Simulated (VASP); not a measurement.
# Ta2N in VASP: a series of runs

Ta2N is run at these levels: r2SCAN+D3(BJ), PBE+D3(BJ)+U, r2SCAN; tasks: single point.

Program: VASP 6.6.1. These are calculated values, not measurements. Logs are shortened: lines on timing, memory, paths and dates and some standing lists are left out, and cuts for length are marked.

## Step 1: The cell of the first run

It takes space group P-3m1 (No. 164, trigonal). The conventional cell has a = 3.060 Å, b = 3.060 Å, c = 4.889 Å, α = 90.00°, β = 90.00°, γ = 120.00°. Ta (site symmetry 3m) has 3 N at 2.17 Å and 12 Ta at 2.95 to 3.08 Å within 3.1 Å. N (site symmetry -3m) has 6 Ta at 2.17 Å within 2.9 Å.

## Step 2: Single point, r2SCAN+D3(BJ)

POSCAR reads:

```
Ta2N
1.0
    3.0595557089      0.0000000000      0.0000000000
   -1.5297778545      2.6496529682      0.0000000000
    0.0000000000      0.0000000000      4.8888940279
Ta N
2 1
Direct
    0.3333333333      0.6666666667      0.2577405584
    0.6666666667      0.3333333333      0.7422594416
    0.0000000000      0.0000000000      0.0000000000
```

INCAR.step1 reads:

```
SYSTEM = Ta2N
  PREC = Accurate
  ENCUT = 770
  ISMEAR = -1
  SIGMA = 0.05
  LREAL = .False.
  LASPH = .True.
  NELM = 120
  NBANDS = 22
  GGA = PE
  ALGO = Normal
  EDIFF = 1E-5
  LWAVE = .True.
  LCHARG = .False.
  GGA_COMPAT = .False.
```

INCAR.step2 reads:

```
SYSTEM = Ta2N
  PREC = Accurate
  ENCUT = 770
  EDIFF = 1E-6
  ISMEAR = -1
  SIGMA = 0.05
  LREAL = .False.
  LASPH = .True.
  NELM = 120
  ALGO = Normal
  ISIF = 2
  LWAVE = .False.
  LCHARG = .False.
  METAGGA = R2SCAN
  LMIXTAU = .True.
  IVDW = 12
  VDW_S6 = 1.0
  VDW_S8 = 0.78981345
  VDW_A1 = 0.49484001
  VDW_A2 = 5.73083694
  NBANDS = 22
  ISTART = 1
  GGA_COMPAT = .False.
```

KPOINTS reads:

```
regular mesh
0
Gamma
  10 10 6
  0 0 0
```

Potentials or basis: VASP PAW PBE potentials, release 64 (Ta_sv_GW, N).

Run with:

```console
$ cat potpaw_PBE.64/Ta_sv_GW/POTCAR potpaw_PBE.64/N/POTCAR > POTCAR
$ cp INCAR.step1 INCAR
$ mpirun -np 1 vasp_std > vasp.out
$ cp INCAR.step2 INCAR
$ mpirun -np 1 vasp_std > vasp.out
```

OUTCAR:

```text
SYSTEM = Ta2N
   PREC = Accurate
   ENCUT = 770
   EDIFF = 1E-6
   ISMEAR = -1
   LREAL = .False.
   LASPH = .True.
   NELM = 120
   ISIF = 2
   METAGGA = R2SCAN
   IVDW = 12
   ISTART = 1
 IVDW          = 12

 ion  position               nearest neighbor table
   1  0.333  0.667  0.258-   3 2.17   3 2.17   3 2.17   2 2.95   2 2.95   2 2.95   2 3.08   2 3.08
                             2 3.08
   2  0.667  0.333  0.742-   3 2.17   3 2.17   3 2.17   1 2.95   1 2.95   1 2.95   1 3.08   1 3.08
                             1 3.08
   3  0.000  0.000  0.000-   1 2.17   2 2.17   2 2.17   1 2.17   2 2.17   1 2.17

  LATTYP: Found a hexagonal cell.
 ALAT       =     3.0595557089
 C/A-ratio  =     1.5979097925

  Lattice vectors:

 A1 = (   3.0595557089,   0.0000000000,   0.0000000000)
 A2 = (  -1.5297778545,   2.6496529682,   0.0000000000)
 A3 = (   0.0000000000,   0.0000000000,   4.8888940279)

Analysis of symmetry for initial positions (statically):
=====================================================================
 Subroutine PRICEL returns:
 Original cell was already a primitive cell.

 Routine SETGRP: Setting up the symmetry group for a
 hexagonal supercell.

 Subroutine GETGRP returns: Found 12 space group operations
 (whereof 12 operations were pure point group operations)
 out of a pool of 24 trial point group operations.

The static configuration has the point symmetry D_3d.

Analysis of symmetry for dynamics (positions and initial velocities):
=====================================================================
 Subroutine PRICEL returns:
 Original cell was already a primitive cell.

 Routine SETGRP: Setting up the symmetry group for a
 hexagonal supercell.

 Subroutine GETGRP returns: Found 12 space group operations
 (whereof 12 operations were pure point group operations)
 out of a pool of 24 trial point group operations.

The dynamic configuration has the point symmetry D_3d.

 Subroutine INISYM returns: Found 12 space group operations
 (whereof 12 operations are pure point group operations),
 and found     1 'primitive' translations

----------------------------------------------------------------------------------------

                                     Primitive cell

  volume of cell :      39.6331

  direct lattice vectors                    reciprocal lattice vectors
     3.059555709  0.000000000  0.000000000     0.326844841  0.188703957  0.000000000
    -1.529777855  2.649652968  0.000000000     0.000000000  0.377407914  0.000000000
     0.000000000  0.000000000  4.888894028     0.000000000  0.000000000  0.204545240

  length of vectors
     3.059555709  3.059555709  4.888894028     0.377407914  0.377407914  0.204545240

  position of ions in fractional coordinates (direct lattice)
     0.333333333  0.666666667  0.257740558
     0.666666667  0.333333333  0.742259442
     0.000000000  0.000000000  0.000000000

  ion indices of the primitive-cell ions
   primitive index   ion index
                 1           1
                 2           2
                 3           3

----------------------------------------------------------------------------------------

 KPOINTS: regular mesh

Automatic generation of k-mesh.
 Grid dimensions read from file:
 generate k-points for:   10   10    6

 Generating k-lattice:

  Cartesian coordinates                     Fractional coordinates (reciprocal lattice)
     0.032684484  0.018870396  0.000000000     0.100000000  0.000000000  0.000000000
     0.000000000  0.037740791  0.000000000     0.000000000  0.100000000  0.000000000
     0.000000000  0.000000000  0.034090873     0.000000000  0.000000000  0.166666667

  Length of vectors
     0.037740791  0.037740791  0.034090873

  Shift w.r.t. Gamma in fractional coordinates (k-lattice)
     0.000000000  0.000000000  0.000000000

 Subroutine IBZKPT returns following result:
 ===========================================

 Found     72 irreducible k-points:

 Following reciprocal coordinates:
            Coordinates               Weight
  0.000000  0.000000  0.000000      1.000000
  0.100000  0.000000  0.000000      6.000000
  0.200000  0.000000  0.000000      6.000000
  0.300000  0.000000  0.000000      6.000000
  0.400000  0.000000  0.000000      6.000000
  0.500000  0.000000  0.000000      3.000000
[... 16 lines left out ...]
  0.000000  0.400000  0.166667      6.000000
  0.500000  0.000000  0.166667      6.000000
 [... further k-points ...]
   k-points           NKPTS =     72   k-points in BZ     NKDIM =     72   number of bands    NBANDS=     22
   number of dos      NEDOS =    301   number of ions     NIONS =      3
   total plane-waves  NPLWV =  37632
   dimension x,y,z NGX =    28 NGY =   28 NGZ =   48
   dimension x,y,z NGXF=    56 NGYF=   56 NGZF=   96
   ions per type =               2   1
   NGX,Y,Z   is equivalent  to a cutoff of  15.21, 15.21, 16.32 a.u.
   NGXF,Y,Z  is equivalent  to a cutoff of  30.43, 30.43, 32.64 a.u.
 SYSTEM =  Ta2N
   PREC   = accura    normal or accurate (medium, high low for compatibility)
   ISTART =      1    job   : 0-new  1-cont  2-samecut
   ICHARG =      0    charge: 1-file 2-atom 10-const
   ISPIN  =      1    spin polarized calculation?
   LNONCOLLINEAR =      F non collinear calculations
   LSORBIT =      F    spin-orbit coupling
   LASPH  =      T    aspherical Exc in radial PAW
   ENCUT  =  770.0 eV  56.59 Ry    7.52 a.u.   6.92  6.92 11.06*2*pi/ulx,y,z
   NELM   =    120;   NELMIN=  2; NELMDL=  0     # of ELM steps
   EDIFF  = 0.1E-05   stopping-criterion for ELM
   LREAL  =      F    real-space projection
   EDIFFG = 0.1E-04   stopping-criterion for IOM
   NSW    =      0    number of steps for IOM
   IBRION =     -1    ionic relax: 0-MD 1-quasi-New 2-CG
   NFREE  =      0    steps in history (QN), initial steepest desc. (CG)
   ISIF   =      2    stress and relaxation
   ISYM   =      2    0-nonsym 1-usesym 2-fastsym
   POTIM  = 0.5000    time-step for ionic-motion
   TEBEG  =    0.0;   TEEND  =   0.0 temperature during run
   PSTRESS=    0.0 pullay stress
   NELECT =      31.0000    total number of electrons
   NUPDOWN=      -1.0000    fix difference up-down
   EMIN   =  10.00;   EMAX   =-10.00  energy-range for DOS
   EFERMI =   0.00;   METHOD = LEGACY
   ISMEAR =    -1;   SIGMA  =   0.05  broadening in eV -4-tet -1-fermi 0-gaus
   EFERMI_NEDOS =   21; number of points for ismear=-14 and -15
   IALGO  =     38    algorithm
   IMIX   =      4    mixing-type and parameters
     AMIX     =   0.40;   BMIX     =  1.00
     AMIX_MAG =   1.60;   BMIX_MAG =  1.00
  volume/ion in A,a.u.               =      13.21        89.15
  Fermi-wavevector in a.u.,A,eV,Ry     =   1.508375  2.850416 30.955920  2.275196
  Thomas-Fermi vector in A             =   2.618838
   LORBIT       =      0    0 simple, 1 ext, 2 COOP (PROOUT), +10 PAW based schemes
   METAGGA = R2SCAN    functional components
   LHFCALC =     F    Hartree Fock is set to
   AEXX    =    0.0000 exact exchange contribution
   IVDW    =    12    specifies the selected vdW correction
   LEPSILON=     F    determine dielectric tensor
   LRPA    =     F    only Hartree local field effects (RPA)
 non-spin polarized calculation
  energy-cutoff  :      770.00
  volume of cell :       39.63
 maximum number of plane-waves:      1933
   NGX = 13   NGY = 13   NGZ = 23

 number of electron      30.9999999 magnetization

 Free energy of the ion-electron system (eV)
  ---------------------------------------------------
  ext. energy  EPLUGINS =         0.00000000
  ---------------------------------------------------
  free energy    TOTEN  =      -114.09689238 eV

  energy without entropy =     -114.08695242  energy(sigma->0) =     -114.09192240

 E-fermi :  12.3470     XC(G=0): -14.4242

 val. band max:       12.3383267004   @ k =   0.1000   0.0000   0.0000
 cond. band min:      12.3551637994   @ k =   0.1000   0.0000   0.0000
 fundamental gap:      0.0168370990
 Fermi energy:        12.3469691902

 k-point     1 :       0.0000    0.0000    0.0000
  band No.  band energies     occupation
      1     -58.3904      2.00000
      2     -58.3025      2.00000
      3     -24.7398      2.00000
      4     -23.8741      2.00000
      5     -23.8741      2.00000
      6     -23.7469      2.00000
[... 14 lines left out ...]
     21      13.4877      0.00000
     22      17.6177      0.00000

 k-point     2 :       0.1000    0.0000    0.0000
  band No.  band energies     occupation
      1     -58.3840      2.00000
      2     -58.2999      2.00000
      3     -24.7051      2.00000
      4     -23.9469      2.00000
      5     -23.8987      2.00000
      6     -23.8190      2.00000
[... 14 lines left out ...]
     21      14.2752      0.00000
     22      17.6115      0.00000

 k-point     3 :       0.2000    0.0000    0.0000
  band No.  band energies     occupation
      1     -58.3667      2.00000
      2     -58.2935      2.00000
      3     -24.6085      2.00000
      4     -24.1366      2.00000
      5     -23.9975      2.00000
      6     -23.9586      2.00000
[... 14 lines left out ...]
     21      16.0327      0.00000
     22      17.2198      0.00000

 k-point     4 :       0.3000    0.0000    0.0000
  band No.  band energies     occupation
      1     -58.3437      2.00000
      2     -58.2870      2.00000
      3     -24.4754      2.00000
      4     -24.3659      2.00000
      5     -24.2014      2.00000
      6     -24.0274      2.00000
[... 14 lines left out ...]
     21      16.7607      0.00000
     22      17.8887      0.00000

 k-point     5 :       0.4000    0.0000    0.0000
  band No.  band energies     occupation
      1     -58.3227      2.00000
      2     -58.2842      2.00000
      3     -24.5631      2.00000
      4     -24.3644      2.00000
      5     -24.3146      2.00000
      6     -24.0802      2.00000
[... 14 lines left out ...]
     21      16.7984      0.00000
     22      17.5574      0.00000

 k-point     6 :       0.5000    0.0000    0.0000
  band No.  band energies     occupation
      1     -58.3133      2.00000
      2     -58.2845      2.00000
      3     -24.6327      2.00000
      4     -24.4185      2.00000
      5     -24.2446      2.00000
      6     -24.0999      2.00000
[... 14 lines left out ...]
     21      16.9720      0.00000
     22      17.0888      0.00000

 k-point     7 :       0.1000    0.1000    0.0000
  band No.  band energies     occupation
      1     -58.3721      2.00000
      2     -58.2954      2.00000
      3     -24.6394      2.00000
      4     -24.0541      2.00000
      5     -24.0091      2.00000
      6     -23.8850      2.00000
[... 324 lines left out ...]
      6     -24.0167      2.00000
[... 14 lines left out ...]
     21      16.8909      0.00000
     22      17.2287      0.00000

 k-point    21 :       0.0000    0.3000    0.1667
  band No.  band energies     occupation
      1     -58.3401      2.00000
      2     -58.2907      2.00000
      3     -24.5400      2.00000
      4     -24.2926      2.00000
      5     -24.1896      2.00000
      6     -24.0091      2.00000
[... 14 lines left out ...]
     21      16.3294      0.00000
     22      18.3188      0.00000

 k-point    22 :       0.4000    0.0000    0.1667
  band No.  band energies     occupation
      1     -58.3202      2.00000
      2     -58.2867      2.00000
      3     -24.5840      2.00000
      4     -24.4280      2.00000
      5     -24.2447      2.00000
      6     -24.0661      2.00000
[... 14 lines left out ...]
     21      17.1485      0.00000
     22      17.6108      0.00000

 k-point    23 :       0.0000    0.4000    0.1667
  band No.  band energies     occupation
      1     -58.3203      2.00000
      2     -58.2866      2.00000
      3     -24.6249      2.00000
      4     -24.4071      2.00000
      5     -24.2061      2.00000
      6     -24.0619      2.00000
[... 14 lines left out ...]
     21      16.8595      0.00000
     22      18.8567      0.00000

 k-point    24 :       0.5000    0.0000    0.1667
  band No.  band energies     occupation
      1     -58.3114      2.00000
      2     -58.2863      2.00000
      3     -24.6648      2.00000
      4     -24.4687      2.00000
      5     -24.1786      2.00000
      6     -24.0831      2.00000
[... 14 lines left out ...]
     21      17.1852      0.00000
     22      18.0591      0.00000

 [... further k-points ...]

------------------------ aborting loop because EDIFF is reached ----------------------------------------

 Edisp (eV)   -0.74960

 E8    (eV) :    -0.2968

  FORCE on cell =-STRESS in cart. coord.  units (eV):
  Direction    XX          YY          ZZ          XY          YZ          ZX
  --------------------------------------------------------------------------------------
  -------------------------------------------------------------------------------------
  Total      -0.04269    -0.04269    -0.04443     0.00000     0.00000    -0.00000
  in kB      -1.72570    -1.72570    -1.79619     0.00000     0.00000    -0.00000
  external pressure =       -1.75 kB  Pullay stress =        0.00 kB

 VOLUME and BASIS-vectors are now :
 -----------------------------------------------------------------------------
  energy-cutoff  :      770.00
  volume of cell :       39.63
      direct lattice vectors                 reciprocal lattice vectors
     3.059555709  0.000000000  0.000000000     0.326844841  0.188703957  0.000000000
    -1.529777855  2.649652968  0.000000000     0.000000000  0.377407914  0.000000000
     0.000000000  0.000000000  4.888894028     0.000000000  0.000000000  0.204545240

 POSITION                                       TOTAL-FORCE (eV/Angst)
 -----------------------------------------------------------------------------------
     -0.00000      1.76644      1.26007        -0.000000      0.000000      0.047355
      1.52978      0.88322      3.62883         0.000000     -0.000000     -0.047355
      0.00000      0.00000      0.00000         0.000000      0.000000      0.000000
 -----------------------------------------------------------------------------------
    total drift:                                0.000000     -0.000000     -0.000000

  FREE ENERGIE OF THE ION-ELECTRON SYSTEM (eV)
  ---------------------------------------------------
  free  energy   TOTEN  =      -114.8464938560 eV

  energy  without entropy=     -114.8365538930  energy(sigma->0) =     -114.84152387
```

Run time: 8.8 min. Hardware: 1 thread of Intel Xeon Platinum 8259CL at 2.50GHz (Skylake/Cascade Lake), shared host; peak memory 0.29 GiB.

What came out:

| Property | Result |
| --- | --- |
| Free energy | -114.8465 eV |
| Pressure | -0.2 GPa |
| Largest force | 0.047 eV/Å |
| Band gap on the k mesh | zero (an odd number of electrons rules out a gap without spin polarisation) |
| Dispersion energy per atom | -0.250 eV |

Forces in eV/Å, atoms in the order of the input:
```
Ta   0.000  0.000  0.047
Ta   0.000  0.000 -0.047
N    0.000  0.000  0.000
```

Caveat: the PAW data sets were made with another functional, which shifts forces and pressure a little; spin-orbit coupling is left out, which moves the levels of the heavy elements.

## Step 3: Single point, PBE+D3(BJ)+U (atoms moved at random)

INCAR reads:

```
  ALGO = Normal
  EDIFF = 1E-6
  ENCUT = 700
  GGA = PE
  GGA_COMPAT = False
  ISIF = 2
  ISMEAR = -5
  IVDW = 12
  LASPH = True
  LCHARG = False
  LDAU = True
  LDAUJ = 0 0
  LDAUL = 2 -1
  LDAUPRINT = 1
  LDAUTYPE = 2
  LDAUU = 2 0
  LMAXMIX = 4
  LREAL = False
  LWAVE = False
  NBANDS = 22
  NELM = 200
  PREC = Accurate
  SIGMA = 0.1
```

KPOINTS reads:

```
k-points
0
Gamma
  8 8 4
```

POSCAR reads:

```
Ta2N
1.0
    3.1128615060      0.0000000000      0.0000000000
   -1.5564307530      2.6958171426      0.0000000000
    0.0000000000      0.0000000000      4.8698410000
Ta N
2 1
Direct
    0.3215630000      0.6589530000      0.2667060000
    0.6615980000      0.3327620000      0.7443190000
    0.0003230000      0.0052880000      0.0034860000
```

Potentials or basis: VASP PAW PBE potentials, release 64 (Ta_sv_GW, N).

Run with:

```console
$ cat potpaw_PBE.64/Ta_sv_GW/POTCAR potpaw_PBE.64/N/POTCAR > POTCAR
$ mpirun -np 1 vasp_std > vasp.out
```

Wall time 2.5 min (1 thread of Intel Xeon Platinum 8375C at 2.90GHz (Ice Lake), shared host); peak memory 0.31 GiB.

The run converged. Its results:

| Property | Result |
| --- | --- |
| Free energy | -37.3743 eV |
| Pressure | -3.1 GPa |
| Largest force | 0.751 eV/Å |
| Band gap on the k mesh | zero (an odd number of electrons rules out a gap without spin polarisation) |
| Dispersion energy per atom | -0.514 eV |

Forces on the atoms (eV/Å):
```
Ta   0.064  0.211 -0.718
Ta   0.046  0.046  0.587
N   -0.110 -0.256  0.131
```

Stress tensor (GPa, compression positive):
```
-4.28 -0.04  0.17
-0.04 -4.26  0.34
 0.17  0.34 -0.70
```

Levels at points of the mesh, in eV from the Fermi level:
| k point | band 12 | band 13 | band 14 | band 15 | band 16 | band 17 | band 18 | band 19 |
| --- | --- | --- | --- | --- | --- | --- | --- | --- |
| (0.00, 0.00, 0.00) | -5.87 | -5.38 | -0.67 | -0.32 | -0.24 | 0.02 | 0.35 | 0.44 |
| (0.50, 0.00, 0.00) | -6.30 | -4.61 | -2.83 | -1.57 | 1.64 | 1.81 | 3.79 | 4.00 |
| (0.00, 0.50, 0.00) | -6.27 | -4.63 | -2.85 | -1.52 | 1.59 | 1.77 | 3.83 | 4.06 |
| (0.50, 0.50, 0.00) | -6.29 | -4.61 | -2.84 | -1.55 | 1.59 | 1.80 | 3.81 | 3.99 |
| (0.00, 0.00, 0.50) | -6.06 | -3.21 | -2.75 | -1.09 | -1.07 | 1.68 | 1.74 | 2.41 |
| (0.50, 0.00, 0.50) | -6.03 | -3.30 | -2.40 | -2.28 | -0.63 | 0.52 | 3.48 | 3.69 |
| (0.00, 0.50, 0.50) | -6.00 | -3.35 | -2.43 | -2.20 | -0.71 | 0.51 | 3.47 | 3.63 |
| (0.50, 0.50, 0.50) | -6.02 | -3.32 | -2.41 | -2.25 | -0.68 | 0.53 | 3.47 | 3.67 |

Eigenvalues of the final occupation matrices:
| site | spin | trace | eigenvalues |
| --- | --- | --- | --- |
| site 1 d | 1 | 1.13 | 0.21 0.21 0.23 0.23 0.24 |
| site 1 d | 2 | 1.13 | 0.21 0.21 0.23 0.23 0.24 |
| site 2 d | 1 | 1.13 | 0.21 0.21 0.23 0.24 0.24 |
| site 2 d | 2 | 1.13 | 0.21 0.21 0.23 0.24 0.24 |

Caveat: the cell differs from its parent crystal (atoms moved at random); the cell stands under tension; spin-orbit coupling is left out, which moves the levels of the heavy elements; U without spin polarisation on a metal has little footing; tetrahedron occupations give inexact forces and stress in metals.

(Continued in part 2 of 2.)
